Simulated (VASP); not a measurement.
Slab: SnO2, a slab with vacuum.

```
Sn O
1.0
     2.93961    0.00000    0.00000
    -1.46981    2.54578    0.00000
     0.00000    0.00000   28.88642
Sn O
1 2
Direct
  0.33333 0.66667 0.31157
  0.66667 0.33333 0.35395
  0.66667 0.33333 0.26918
```

This cell differs from its parent crystal: strain -4.0%.

Base run:

| Property | Result |
| --- | --- |
| Program | VASP 6.6.1 |
| Functional | r2SCAN |
| Potentials or basis | VASP PAW PBE potentials, release 64 (Sn_d, O) |
| Cutoff | 520 eV |
| k mesh | 12 × 12 × 1 |
| Occupations | gaussian, width 0.01 eV |
| Spin | no spin polarisation |

Its results: band gap on the k mesh 1.63 eV, indirect (least direct gap 2.27 eV); largest force 0.142 eV/Å.

The run is repeated on the same cell with these changes: functional from r2SCAN to PBE; occupations from gaussian, width 0.01 eV to fermi-dirac, width 0.02 eV. What comes out?

Band gap on the k mesh 1.20 eV, indirect (least direct gap 1.83 eV); largest force 0.797 eV/Å.

Caveats: spin-orbit coupling is left out, which moves the levels of the heavy elements; the PAW data sets were made with another functional, which shifts forces and pressure a little (some runs).

A k mesh can miss the band edges.

Wall-clock times with 3 atoms in the input: PBE single point, 53 s; r2SCAN single point, 4 min. They ran on one MPI rank of Intel Xeon 6975P-C (Granite Rapids). Launch command: `mpirun -np 1 vasp_std > vasp.out`. This isn't a like-for-like benchmark. The hosts were shared with other jobs.
